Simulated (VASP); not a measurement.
# VAu: single point with r2SCAN

Crystal: VAu.

```
CELL_PARAMETERS angstrom
0.00000 2.88333 2.88333
2.88333 0.00000 2.88333
2.88333 2.88333 0.00000
ATOMIC_POSITIONS crystal
V 0.00000 0.00000 0.00000
Au 0.75000 0.75000 0.75000
```

```
Program             : VASP 6.6.1
Task                : single point
Functional          : r2SCAN
Potentials or basis : VASP PAW PBE potentials, release 64 (V_sv, Au)
Cutoff              : 520 eV
k mesh              : 6 × 6 × 6
Occupations         : gaussian, width 0.1 eV
Spin                : collinear spin, ferromagnetic start
Starting moments    : [1.36, 0.0] μB
```

```json
{"Pressure": "0.2 GPa", "Net moment": "2.20 μB per cell", "Site moments": "V +2.05; Au -0.02 μB", "Valence electrons inside the program's atomic spheres": "V 11.37; Au 9.84"}
```

Levels at points of the mesh, in eV from the Fermi level:
Spin up:
```csv
k point,band 9,band 10,band 11,band 12,band 13,band 14,band 15,band 16,band 17,band 18
"(0.00, 0.00, 0.00)",-5.53,-5.53,-0.77,-0.77,-0.77,-0.22,-0.22,9.72,9.98,9.98
"(0.50, 0.00, 0.00)",-5.29,-4.47,-1.81,-0.99,-0.99,0.19,0.19,1.15,7.04,7.04
"(0.50, 0.50, 0.00)",-4.89,-3.82,-2.38,-0.99,0.46,0.46,0.82,1.42,3.16,3.16
```
Spin down:
| k point | band 8 | band 9 | band 10 | band 11 | band 12 | band 13 | band 14 | band 15 |
| --- | --- | --- | --- | --- | --- | --- | --- | --- |
| (0.00, 0.00, 0.00) | -5.49 | -5.31 | -5.31 | 0.76 | 0.76 | 0.76 | 2.82 | 2.82 |
| (0.50, 0.00, 0.00) | -5.18 | -5.18 | -4.13 | -1.45 | 1.26 | 1.26 | 2.48 | 2.48 |
| (0.50, 0.50, 0.00) | -5.26 | -4.88 | -3.43 | -1.16 | 2.01 | 2.17 | 2.17 | 2.22 |

Wall time 84 s on 1 thread of Intel(R) Xeon(R) Platinum 8488C (Sapphire Rapids), with other jobs on the host, peak memory 0.21 GiB.

Caveat: the PAW data sets were made with another functional, which shifts forces and pressure a little; spin-orbit coupling is left out, which moves the levels of the heavy elements.
